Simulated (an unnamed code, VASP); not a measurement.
# Two plane-wave programs on C

The input INCAR:

```
  PREC = Accurate
  ENCUT = 520
  EDIFF = 1E-6
  ISMEAR = 0
  SIGMA = 0.05
  LREAL = F
  LASPH = T
  NELM = 100
  ALGO = Normal
  ISIF = 2
  LWAVE = F
  LCHARG = T
  LELF = T
  LVHAR = T
  NBANDS = 26
```

Contents of KPOINTS:

```
Automatic mesh
0
Gamma
  12 12 4
```

Contents of POSCAR:

```
C
1.0
    2.4606208111      0.0000000000      0.0000000000
   -1.2303104055      2.1309601315      0.0000000000
    0.0000000000      0.0000000000      8.4056584863
C
8
Direct
    0.0000000000      0.0000000000      0.0885539126
    0.0000000000      0.0000000000      0.5885539126
    0.0000000000      0.0000000000      0.4114460874
    0.0000000000      0.0000000000      0.9114460874
    0.3333333333      0.6666666667      0.1589518456
    0.6666666667      0.3333333333      0.6589518456
    0.3333333333      0.6666666667      0.3410481544
    0.6666666667      0.3333333333      0.8410481544
```

Input for the unnamed code:

```yaml
crystal:
  lattice:
    - [2.4606208111, 0.0, 0.0]
    - [-1.2303104055, 2.1309601315, 0.0]
    - [0.0, 0.0, 8.4056584863]
  atoms:
    - { symbol: C, position: [0.0, 0.0, 0.0885539126] }
    - { symbol: C, position: [0.0, 0.0, 0.5885539126] }
    - { symbol: C, position: [0.0, 0.0, 0.4114460874] }
    - { symbol: C, position: [0.0, 0.0, 0.9114460874] }
    - { symbol: C, position: [0.3333333333, 0.6666666667, 0.1589518456] }
    - { symbol: C, position: [0.6666666667, 0.3333333333, 0.6589518456] }
    - { symbol: C, position: [0.3333333333, 0.6666666667, 0.3410481544] }
    - { symbol: C, position: [0.6666666667, 0.3333333333, 0.8410481544] }
basis:
  ecutwfc: 520.0
kpoints:
  mp_grid: { grid: [12, 12, 4] }
hamiltonian:
  xc: lda
  pseudopotentials: { kind: paw, paw: { folder: soft_1 } }
scf:
  occupations: { method: gaussian, width: 0.05 }
output:
  forces: true
  stress: true
  eigenvalues: true
  write_density: true
  write_potential: true
  elf: true
  volumetric_format: npy
```

Change from the starting cell: mode 21 frozen in at -0.036 Å, strain +e along z and -e/2 along x and y +0.0233.

Alike in both runs: task single point; functional LDA; k mesh 12 × 12 × 4; occupations gaussian, width 0.05 eV; no spin polarisation.

```csv
,VASP,unnamed code
version,VASP 6.6.1,unnamed code
potentials or method,"VASP PAW LDA potentials, release 64 (C), cutoff 520 eV","scalar-relativistic, plane waves, PAW"
valence electrons in the cell,32,32
```

```csv
,VASP,unnamed code,unnamed code less VASP
gap on the k mesh at the Fermi level (eV),3.58,3.59,+0.014
least direct gap on the mesh (eV),4.63,4.63,-0.001
pressure (GPa),1.6,-0.1,-1.70
"traceless stress, the component that is largest in VASP (GPa)",-27.25,-27.44,-0.188
rms of the force components (eV/Å),1.438,1.438,0.0000
```

LDA's correlation is that of Perdew and Zunger in VASP and of Perdew and Wang (1992) in the unnamed code. Atom by atom the forces differ by 0.003 eV/Å (rms over components).

How long it took:

|  | unnamed code | VASP |
| --- | --- | --- |
| wall time | 5.9 s | not given |
| run on | 2 threads | 1 core |
| processor | Arm Neoverse N1 | Intel Xeon Platinum 8259CL (Skylake/Cascade Lake) |
| launch command | `dft run input.yaml --threads 2 --pin off --max-ram 4096MiB --backend cpu --events-out ev --progress --plain --runs-dir out` | `mpirun -np 1 vasp_std > vasp.out` |

Each time is that of a single run on a host shared with other jobs, which can slow it. A time includes anything else that the run computed. The unnamed code was a development build. These times show the scale of the cost.
